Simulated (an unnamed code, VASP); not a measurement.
One calculation of Lu3Pt2, two programs

Contents of INCAR:

```
SYSTEM = Lu3Pt2
PREC = Accurate ; ENCUT = 520
EDIFF = 1E-6 ; ISMEAR = 0
SIGMA = 0.1 ; LREAL = .FALSE.
LASPH = .TRUE. ; NELM = 100
ALGO = Fast ; ISIF = 2
LWAVE = .FALSE. ; LCHARG = .FALSE.
GGA = PE ; NBANDS = 56
```

File KPOINTS:

```
regular mesh
0
G
  3 3 3
  0 0 0
```

The input POSCAR:

```
Lu3Pt2
1.0
    3.6759721500      2.1223235100      2.9285574100
   -3.6759721500      2.1223235100      2.9285574100
    0.0000000000     -4.2446470200      2.9285574100
Lu Pt
3 2
Direct
    0.0000000000      0.5000000000      0.0000000000
    0.0000000000      0.0000000000      0.5000000000
    0.5000000000      0.0000000000      0.0000000000
    0.8187567600      0.8187567600      0.8187567600
    0.1812432400      0.1812432400      0.1812432400
```

Input for the unnamed code:

```yaml
crystal:
  lattice:
    - [3.67597215, 2.12232351, 2.92855741]
    - [-3.67597215, 2.12232351, 2.92855741]
    - [0.0, -4.24464702, 2.92855741]
  atoms:
    - { symbol: Lu, position: [0.0, 0.5, 0.0] }
    - { symbol: Lu, position: [0.0, 0.0, 0.5] }
    - { symbol: Lu, position: [0.5, 0.0, 0.0] }
    - { symbol: Pt, position: [0.81875676, 0.81875676, 0.81875676] }
    - { symbol: Pt, position: [0.18124324, 0.18124324, 0.18124324] }
basis:
  ecutwfc: 420
kpoints:
  mp_grid: { grid: [3, 3, 3] }
hamiltonian:
  xc: pbe
scf:
  occupations: { method: gaussian, width: 0.1 }
  lower_state_search: "off"
output:
  forces: true
  stress: true
  eigenvalues: true
```

Change from the starting cell: species swapped into the Br2Cl3 type (R-3m, No. 166).

Alike in both runs: task single point; functional PBE; k mesh 3 × 3 × 3; occupations gaussian, width 0.1 eV; no spin polarisation.

```csv
,VASP,unnamed code
version,VASP 6.6.1,unnamed code
potentials or method,"VASP PAW PBE potentials, release 64 (Lu, Pt)","scalar-relativistic, plane waves, PAW"
plane-wave cutoff (eV),520,420
valence electrons in the cell,95,111
```

VASP gave:

```
gap on the k mesh at the Fermi level (eV) : none
rms of the force components (eV/Å)        : 0.656
```

What did the unnamed code give for the same quantities?

gap on the k mesh at the Fermi level (eV): none; rms of the force components (eV/Å): 0.618.

Atom by atom the forces differ by 0.038 eV/Å (rms over components). A gap of «none» marks a metal or a gap that the smearing closes. VASP's potentials hold 95 valence electrons a cell and the unnamed code's 111, so a difference there can come from the potentials and not from the codes.

The k mesh is coarse, so the values compare programs but aren't converged. Spin-orbit coupling is off throughout.

How long it took:

- unnamed code: 2.3 s of wall time on 1 thread of an Intel Xeon 6975P-C (Granite Rapids), started by `dft run input.yaml --threads 1 --pin off --max-ram 2560MiB --backend cpu --events-out ev --progress --plain --runs-dir out`.

Each time is that of a single run on a shared host, so it is rough. A time includes anything else that the run computed. The unnamed code was a development build. These times show the scale of the cost.
